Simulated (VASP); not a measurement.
The system is CoO.

```xyz
2
Lattice="1.5210 0.8907 2.4637 -1.4957 0.8860 2.4497 0.0086 -1.7407 2.4439" Properties=species:S:1:pos:R:3 pbc="T T T"
Co   -0.0130    0.1693   -0.1012
O     0.1363   -0.0465    3.7456
```

Base run:

```yaml
Program: VASP 6.6.1
Functional: PBEsol
Potentials_or_basis: VASP PAW PBE potentials, release 64 (Co, O)
Cutoff: 520 eV
k_mesh: 8 × 8 × 8
Occupations: gaussian, width 0.1 eV
Spin: collinear spin, ferromagnetic start
Starting_moments: "[2.57, 0.38] μB"
```

Its results: pressure -4.1 GPa; net moment 2.93 μB per cell; site moments Co +2.52; O +0.34 μB; largest force 1.145 eV/Å.

Task: After a change of settings the same cell gave: pressure -1.1 GPa; net moment 3.00 μB per cell; site moments Co +1.99; O +0.74 μB; largest force 6.687 eV/Å. Which change was it?
A. k mesh from 8 × 8 × 8 to 6 × 6 × 6; further incar settings from ALGO = Normal; EDIFF = 1e-07; NBANDS = 18 to ALGO = Normal; EDIFF = 1e-06; NBANDS = 18
B. k mesh from 8 × 8 × 8 to 4 × 4 × 4; further incar settings from ALGO = Normal; EDIFF = 1e-07; NBANDS = 18 to ALGO = Normal; EDIFF = 1e-06; NBANDS = 18
C. k mesh from 8 × 8 × 8 to 1 × 1 × 1; further incar settings from ALGO = Normal; EDIFF = 1e-07; NBANDS = 18 to ALGO = Normal; EDIFF = 1e-06; NBANDS = 18

Result: C.

Caveats: some runs use coarse meshes; the PAW data sets were made with another functional, which shifts forces and pressure a little; a cell with one magnetic atom can't hold antiferromagnetic order, which such compounds often take; the stress differs along the axes, from -11 to 2 GPa (at least some runs).

Cost: 4 timed runs behind this (PBEsol single point; inputs of 2 atoms) needed 6.1 s to 1.8 min of wall time each, on one MPI rank of Intel Xeon Platinum 8488C (Sapphire Rapids). Launch command of the longest: `mpirun -np 1 vasp_std > vasp.out`. The hosts were shared with other jobs, which can slow a run.
